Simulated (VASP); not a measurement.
# SiSbSe (P2_1/c) in VASP: single point with PBE

Aim: the single point of SiSbSe with PBE.

Program: VASP 6.6.1. These are calculated values, not measurements. Logs are shortened: lines on timing, memory, paths and dates and some standing lists are left out, and cuts for length are marked.

**1. The cell of the first run**

The structure is monoclinic, space group P2_1/c (No. 14). Conventional cell: a = 6.866 Å, b = 6.692 Å, c = 6.710 Å, α = 90.00°, β = 106.74°, γ = 90.00°. Si (site symmetry 1) has 3 Se at 2.63 to 2.79 Å and 3 Sb at 2.75 to 2.79 Å within 3.5 Å. Within 3.5 Å of Sb (site symmetry 1) lie 1 Se at 2.67 Å and 3 Si at 2.75 to 2.79 Å. Se (site symmetry 1) has 3 Si at 2.63 to 2.79 Å and 1 Sb at 2.67 Å within 3.5 Å.

**2. Single point, PBE**

INCAR

```
SYSTEM = SiSbSe
ALGO = Normal ; EDIFF = 1E-6
ENCUT = 500 ; GGA = PE
GGA_COMPAT = .FALSE. ; ISIF = 2
ISMEAR = 0 ; LASPH = .TRUE.
LCHARG = .FALSE. ; LREAL = .FALSE.
LWAVE = .FALSE. ; NBANDS = 42
NELM = 120 ; PREC = Accurate
SIGMA = 0.2
```

KPOINTS

```
k-points
0
G
  3 3 3
  0 0 0
```

POSCAR

```
SiSbSe
1.0
    6.8532937410      0.0000000000      0.4215524722
    0.0000000000      6.6917859318      0.0000000000
   -2.3239295314      0.0000000000      6.2951237111
Si Sb Se
4 4 4
Direct
    0.2393108100      0.4931007469      0.7476481566
    0.7606891900      0.5068992531      0.2523518434
    0.7606891900     -0.0068992531      0.7523518434
    0.2393108100      0.0068992531      0.2476481566
    0.6443002844      0.6161199911      0.8391930922
    0.3556997156      0.3838800089      0.1608069078
    0.3556997156      0.1161199911      0.6608069078
    0.6443002844      0.8838800089      0.3391930922
    0.8575900994      0.3799488041      0.6584661848
    0.1424099006      0.8799488041      0.8415338152
    0.1424099006      0.6200511959      0.3415338152
    0.8575900994      0.1200511959      0.1584661848
```

Potentials or basis: VASP PAW PBE potentials, release 64 (Si, Sb, Se).

Launch:

```sh
$ cat potpaw_PBE.64/Si/POTCAR potpaw_PBE.64/Sb/POTCAR potpaw_PBE.64/Se/POTCAR > POTCAR
$ mpirun -np 1 vasp_std > vasp.out
```

OUTCAR:

```text
SYSTEM = SiSbSe
   EDIFF = 1E-6
   ENCUT = 500
   GGA = PE
   ISIF = 2
   ISMEAR = 0
   LASPH = .TRUE.
   LREAL = .FALSE.
   NELM = 120
   PREC = Accurate

 ion  position               nearest neighbor table
   1  0.239  0.493  0.748-   9 2.63  11 2.75   6 2.75   7 2.76  10 2.79   5 2.79
   2  0.761  0.507  0.252-  11 2.63   9 2.75   5 2.75   8 2.76  12 2.79   6 2.79
   3  0.761  0.993  0.752-  10 2.63  12 2.75   8 2.75   5 2.76   9 2.79   7 2.79
   4  0.239  0.007  0.248-  12 2.63  10 2.75   7 2.75   6 2.76  11 2.79   8 2.79
   5  0.644  0.616  0.839-   9 2.67   2 2.75   3 2.76   1 2.79   6 3.67
   6  0.356  0.384  0.161-  11 2.67   1 2.75   4 2.76   2 2.79   5 3.67
   7  0.356  0.116  0.661-  10 2.67   4 2.75   1 2.76   3 2.79   8 3.67
   8  0.644  0.884  0.339-  12 2.67   3 2.75   2 2.76   4 2.79   7 3.67
   9  0.858  0.380  0.658-   1 2.63   5 2.67   2 2.75   3 2.79
  10  0.142  0.880  0.842-   3 2.63   7 2.67   4 2.75   1 2.79
  11  0.142  0.620  0.342-   2 2.63   6 2.67   1 2.75   4 2.79
  12  0.858  0.120  0.158-   4 2.63   8 2.67   3 2.75   2 2.79

  LATTYP: Found a simple monoclinic cell.
 ALAT       =     6.7103823293
 B/A-ratio  =     0.9972287127
 C/A-ratio  =     1.0232273224
 COS(beta)  =    -0.2880695946

  Lattice vectors:

 A1 = (  -2.3239295314,   0.0000000000,   6.2951237111)
 A2 = (   0.0000000000,  -6.6917859318,   0.0000000000)
 A3 = (   6.8532937410,   0.0000000000,   0.4215524722)

Analysis of symmetry for initial positions (statically):
=====================================================================
 Subroutine PRICEL returns:
 Original cell was already a primitive cell.

 Routine SETGRP: Setting up the symmetry group for a
 simple monoclinic supercell.

 Subroutine GETGRP returns: Found  4 space group operations
 (whereof  2 operations were pure point group operations)
 out of a pool of  4 trial point group operations.

The static configuration has the point symmetry S_2 .
 The point group associated with its full space group is C_2h.

Analysis of symmetry for dynamics (positions and initial velocities):
=====================================================================
 Subroutine PRICEL returns:
 Original cell was already a primitive cell.

 Routine SETGRP: Setting up the symmetry group for a
 simple monoclinic supercell.

 Subroutine GETGRP returns: Found  4 space group operations
 (whereof  2 operations were pure point group operations)
 out of a pool of  4 trial point group operations.

The dynamic configuration has the point symmetry S_2 .
 The point group associated with its full space group is C_2h.

 Subroutine INISYM returns: Found  4 space group operations
 (whereof  2 operations are pure point group operations),
 and found     1 'primitive' translations

----------------------------------------------------------------------------------------

                                     Primitive cell

  volume of cell :     295.2549

  direct lattice vectors                    reciprocal lattice vectors
     6.853293741  0.000000000  0.421552472     0.142675425  0.000000000  0.052670551
     0.000000000  6.691785932  0.000000000     0.000000000  0.149436938  0.000000000
    -2.323929531  0.000000000  6.295123711    -0.009554249  0.000000000  0.155326034

  length of vectors
     6.866246543  6.691785932  6.710382329     0.152087027  0.149436938  0.155619602

  position of ions in fractional coordinates (direct lattice)
     0.239310810  0.493100747  0.747648157
     0.760689190  0.506899253  0.252351843
     0.760689190  0.993100747  0.752351843
     0.239310810  0.006899253  0.247648157
     0.644300284  0.616119991  0.839193092
     0.355699716  0.383880009  0.160806908
     0.355699716  0.116119991  0.660806908
     0.644300284  0.883880009  0.339193092
     0.857590099  0.379948804  0.658466185
     0.142409901  0.879948804  0.841533815
     0.142409901  0.620051196  0.341533815
     0.857590099  0.120051196  0.158466185

  ion indices of the primitive-cell ions
   primitive index   ion index
                 1           1
                 2           2
                 3           3
                 4           4
                 5           5
                 6           6
                 7           7
                 8           8
                 9           9
                10          10
                11          11
                12          12

----------------------------------------------------------------------------------------

 KPOINTS: k-points

Automatic generation of k-mesh.
 Grid dimensions read from file:
 generate k-points for:    3    3    3

 Generating k-lattice:

  Cartesian coordinates                     Fractional coordinates (reciprocal lattice)
     0.047558475  0.000000000  0.017556850     0.333333333  0.000000000 -0.000000000
     0.000000000  0.049812313  0.000000000     0.000000000  0.333333333  0.000000000
    -0.003184750  0.000000000  0.051775345     0.000000000  0.000000000  0.333333333

  Length of vectors
     0.050695676  0.049812313  0.051873201

  Shift w.r.t. Gamma in fractional coordinates (k-lattice)
     0.000000000  0.000000000  0.000000000

 Subroutine IBZKPT returns following result:
 ===========================================

 Found     10 irreducible k-points:

 Following reciprocal coordinates:
            Coordinates               Weight
  0.000000  0.000000  0.000000      1.000000
  0.333333  0.000000 -0.000000      2.000000
  0.000000  0.333333  0.000000      2.000000
  0.333333  0.333333 -0.000000      4.000000
  0.000000  0.000000  0.333333      2.000000
  0.333333  0.000000  0.333333      2.000000
 -0.333333  0.000000  0.333333      2.000000
  0.000000  0.333333  0.333333      4.000000
  0.333333  0.333333  0.333333      4.000000
 -0.333333  0.333333  0.333333      4.000000
   k-points           NKPTS =     10   k-points in BZ     NKDIM =     10   number of bands    NBANDS=     42
   number of dos      NEDOS =    301   number of ions     NIONS =     12
   total plane-waves  NPLWV = 125000
   dimension x,y,z NGX =    50 NGY =   50 NGZ =   50
   dimension x,y,z NGXF=   100 NGYF=  100 NGZF=  100
   ions per type =               4   4   4
   NGX,Y,Z   is equivalent  to a cutoff of  12.11, 12.42, 12.39 a.u.
   NGXF,Y,Z  is equivalent  to a cutoff of  24.21, 24.84, 24.77 a.u.
 SYSTEM =  SiSbSe
   PREC   = accura    normal or accurate (medium, high low for compatibility)
   ISTART =      0    job   : 0-new  1-cont  2-samecut
   ICHARG =      2    charge: 1-file 2-atom 10-const
   ISPIN  =      1    spin polarized calculation?
   LNONCOLLINEAR =      F non collinear calculations
   LSORBIT =      F    spin-orbit coupling
   LASPH  =      T    aspherical Exc in radial PAW
   ENCUT  =  500.0 eV  36.75 Ry    6.06 a.u.  12.52 12.20 12.23*2*pi/ulx,y,z
   NELM   =    120;   NELMIN=  2; NELMDL= -5     # of ELM steps
   EDIFF  = 0.1E-05   stopping-criterion for ELM
   LREAL  =      F    real-space projection
   EDIFFG = 0.1E-04   stopping-criterion for IOM
   NSW    =      0    number of steps for IOM
   IBRION =     -1    ionic relax: 0-MD 1-quasi-New 2-CG
   NFREE  =      0    steps in history (QN), initial steepest desc. (CG)
   ISIF   =      2    stress and relaxation
   ISYM   =      2    0-nonsym 1-usesym 2-fastsym
   POTIM  = 0.5000    time-step for ionic-motion
   TEBEG  =    0.0;   TEEND  =   0.0 temperature during run
   PSTRESS=    0.0 pullay stress
   NELECT =      60.0000    total number of electrons
   NUPDOWN=      -1.0000    fix difference up-down
   EMIN   =  10.00;   EMAX   =-10.00  energy-range for DOS
   EFERMI =   0.00;   METHOD = LEGACY
   ISMEAR =     0;   SIGMA  =   0.20  broadening in eV -4-tet -1-fermi 0-gaus
   EFERMI_NEDOS =   21; number of points for ismear=-14 and -15
   IALGO  =     38    algorithm
   IMIX   =      4    mixing-type and parameters
     AMIX     =   0.40;   BMIX     =  1.00
     AMIX_MAG =   1.60;   BMIX_MAG =  1.00
  volume/ion in A,a.u.               =      24.60       166.04
  Fermi-wavevector in a.u.,A,eV,Ry     =   0.962483  1.818828 12.604066  0.926373
  Thomas-Fermi vector in A             =   2.091945
   LORBIT       =      0    0 simple, 1 ext, 2 COOP (PROOUT), +10 PAW based schemes
   GGA     = PE    functional components
   LHFCALC =     F    Hartree Fock is set to
   AEXX    =    0.0000 exact exchange contribution
   IVDW    =     0    specifies the selected vdW correction
   LEPSILON=     F    determine dielectric tensor
   LRPA    =     F    only Hartree local field effects (RPA)
 non-spin polarized calculation
 Gauss-broadening in eV      SIGMA  =   0.20
  energy-cutoff  :      500.00
  volume of cell :      295.25
 maximum number of plane-waves:      7510
 NGX is ok and might be reduce to    50
   NGX = 25   NGY = 25   NGZ = 25

 number of electron      59.9999996 magnetization

 Free energy of the ion-electron system (eV)
  ---------------------------------------------------
  ext. energy  EPLUGINS =         0.00000000
  ---------------------------------------------------
  free energy    TOTEN  =       -50.76633200 eV

  energy without entropy =      -50.63256559  energy(sigma->0) =      -50.69944879

 E-fermi :   6.1138     XC(G=0):  -9.5792

 val. band max:        6.0168579348   @ k =   0.3333   0.0000   0.3333
 cond. band min:       6.1255459005   @ k =   0.3333   0.0000   0.3333
 fundamental gap:      0.1086879658
 Fermi energy:         6.1137932463

 k-point     1 :       0.0000    0.0000    0.0000
  band No.  band energies     occupation
      1      -8.4596      2.00000
      2      -7.3952      2.00000
      3      -7.3823      2.00000
      4      -7.3788      2.00000
      5      -4.5086      2.00000
      6      -3.7799      2.00000
[... 34 lines left out ...]
     41       9.5808      0.00000
     42       9.7243      0.00000

 k-point     2 :       0.3333    0.0000   -0.0000
  band No.  band energies     occupation
      1      -8.3262      2.00000
      2      -7.5312      2.00000
      3      -7.3842      2.00000
      4      -7.3572      2.00000
      5      -4.9809      2.00000
      6      -3.7182      2.00000
[... 34 lines left out ...]
     41       9.5726      0.00000
     42       9.8566      0.00000

 k-point     3 :       0.0000    0.3333    0.0000
  band No.  band energies     occupation
      1      -8.2566      2.00000
      2      -7.7798      2.00000
      3      -7.3239      2.00000
      4      -7.2701      2.00000
      5      -4.5146      2.00000
      6      -4.3595      2.00000
[... 34 lines left out ...]
     41       9.2271      0.00000
     42       9.3782      0.00000

 k-point     4 :       0.3333    0.3333   -0.0000
  band No.  band energies     occupation
      1      -8.1447      2.00000
      2      -7.7429      2.00000
      3      -7.3461      2.00000
      4      -7.3366      2.00000
      5      -4.9559      2.00000
      6      -4.4976      2.00000
[... 214 lines left out ...]
     41       9.3188      0.00000
     42       9.5185      0.00000

 k-point     9 :       0.3333    0.3333    0.3333
  band No.  band energies     occupation
      1      -7.9634      2.00000
      2      -7.7167      2.00000
      3      -7.4940      2.00000
      4      -7.3843      2.00000
      5      -4.9902      2.00000
      6      -4.6339      2.00000
[... 34 lines left out ...]
     41       9.4771      0.00000
     42       9.6469      0.00000

 k-point    10 :      -0.3333    0.3333    0.3333
  band No.  band energies     occupation
      1      -8.0065      2.00000
      2      -7.7032      2.00000
      3      -7.4795      2.00000
      4      -7.3829      2.00000
      5      -4.7708      2.00000
      6      -4.6116      2.00000
[... 34 lines left out ...]
     41       9.4591      0.00000
     42       9.6760      0.00000

------------------------ aborting loop because EDIFF is reached ----------------------------------------

  FORCE on cell =-STRESS in cart. coord.  units (eV):
  Direction    XX          YY          ZZ          XY          YZ          ZX
  --------------------------------------------------------------------------------------
  -------------------------------------------------------------------------------------
  Total        0.2949303     -0.1358032     -0.5600206      0.0000000      0.0000000     -0.1525449
  in kB        1.6004156     -0.7369255     -3.0389074      0.0000000      0.0000000     -0.8277728
  external PRESSURE =      -0.7251391 kB  Pullay stress =       0.0000000 kB

 VOLUME and BASIS-vectors are now :
 -----------------------------------------------------------------------------
  energy-cutoff  :      500.00
  volume of cell :      295.25
      direct lattice vectors                 reciprocal lattice vectors
     6.853293741  0.000000000  0.421552472     0.142675425  0.000000000  0.052670551
     0.000000000  6.691785932  0.000000000     0.000000000  0.149436938  0.000000000
    -2.323929531  0.000000000  6.295123711    -0.009554249  0.000000000  0.155326034

 POSITION                                       TOTAL-FORCE (eV/Angst)
 -----------------------------------------------------------------------------------
     -0.09741      3.29972      4.80742        -0.047165     -0.015013     -0.066741
      4.62678      3.39206      1.90926         0.047165      0.015013      0.066741
      3.46481      6.64562      5.05682         0.047165     -0.015013      0.066741
      1.06455      0.04617      1.65986        -0.047165      0.015013     -0.066741
      2.46535      4.12294      5.55443        -0.026414      0.041629     -0.009196
      2.06401      2.56884      1.16225         0.026414     -0.041629      0.009196
      0.90205      0.77705      4.30981         0.026414      0.041629      0.009196
      3.62732      5.91474      2.40687        -0.026414     -0.041629     -0.009196
      4.34709      2.54254      4.50665         0.064615     -0.009485      0.016593
     -0.97969      5.88843      5.35759        -0.064615     -0.009485     -0.016593
      0.18228      4.14925      2.21003        -0.064615      0.009485     -0.016593
      5.50905      0.80336      1.35908         0.064615      0.009485      0.016593
 -----------------------------------------------------------------------------------
    total drift:                                0.000000      0.000000     -0.000000

  FREE ENERGIE OF THE ION-ELECTRON SYSTEM (eV)
  ---------------------------------------------------
  free  energy   TOTEN  =       -50.7663320033 eV

  energy  without entropy=      -50.6325655852  energy(sigma->0) =      -50.69944879
```

Wall time 99 s (1 thread of Intel Xeon 8481C, shared host); peak memory 0.4 GiB.

What came out:

```yaml
Free_energy: -50.7663 eV
Pressure: -0.1 GPa
Largest_force: 0.083 eV/Å
Band_gap_on_the_k_mesh: zero (bands 30 and 31 overlap by 1.02 eV)
```

Forces in eV/Å, atoms in the order of the input:
```
Si  -0.047 -0.015 -0.067
Si   0.047  0.015  0.067
Si   0.047 -0.015  0.067
Si  -0.047  0.015 -0.067
Sb  -0.026  0.042 -0.009
Sb   0.026 -0.042  0.009
Sb   0.026  0.042  0.009
Sb  -0.026 -0.042 -0.009
Se   0.065 -0.009  0.017
Se  -0.065 -0.009 -0.017
Se  -0.065  0.009 -0.017
Se   0.065  0.009  0.017
```

Caveat: spin-orbit coupling is left out, which moves the levels of the heavy elements.

The gap in the log of VASP goes by the Fermi energy; the results here count the filled bands.